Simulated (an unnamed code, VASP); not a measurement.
**MgSb2I2 in VASP and in the unnamed code**

```
I Mg Sb
1.0
     4.09994    0.00000    0.00000
    -2.04997    3.55066    0.00000
     0.00000    0.00000   23.25000
I Mg Sb
2 1 2
Direct
  0.33333 0.66667 0.32051
  0.66667 0.33333 0.46595
  0.00000 0.00000 0.39323
  0.00000 0.00000 0.61044
  0.66667 0.33333 0.68083
```

Alike in both runs: task single point; functional HSE06; k mesh 6 × 6 × 1; occupations gaussian, width 0.04 eV; no spin polarisation.

```csv
,VASP,unnamed code
version,VASP 6.6.1,unnamed code
potentials or method,"VASP PAW PBE potentials, release 64 (I, Mg, Sb)","scalar-relativistic, plane waves, PAW"
plane-wave cutoff (eV),520,420
valence electrons in the cell,26,74
```

VASP gave:

```
gap on the k mesh at the Fermi level (eV) : 1.85
least direct gap on the mesh (eV)         : 2.30
```

Q: What did the unnamed code give for the same quantities?

A: gap on the k mesh at the Fermi level (eV): 1.80; least direct gap on the mesh (eV): 2.31.

The functional is the same, so the differences come from potentials, cutoffs and numerics. VASP's potentials hold 26 valence electrons a cell and the unnamed code's 74, so a difference there can come from the potentials and not from the codes. The unnamed code's warnings: xc potential rough in thin density.

Spin-orbit coupling is off throughout.

Run times:

|  | VASP | unnamed code |
| --- | --- | --- |
| wall time | not given | 65 s |
| run on | 1 core | 2 threads |
| processor | Intel Xeon 8259CL | Intel Xeon 6975P-C (Granite Rapids) |
| launch command | `mpirun -np 1 vasp_std > vasp.out` | `dft run input.yaml --threads 2 --pin off --max-ram 5120MiB --backend cpu --events-out ev --progress --plain --runs-dir out` |

Each time is that of a single run on a shared host, so it is rough. A run may also have computed things that aren't shown. The unnamed code was a development build.
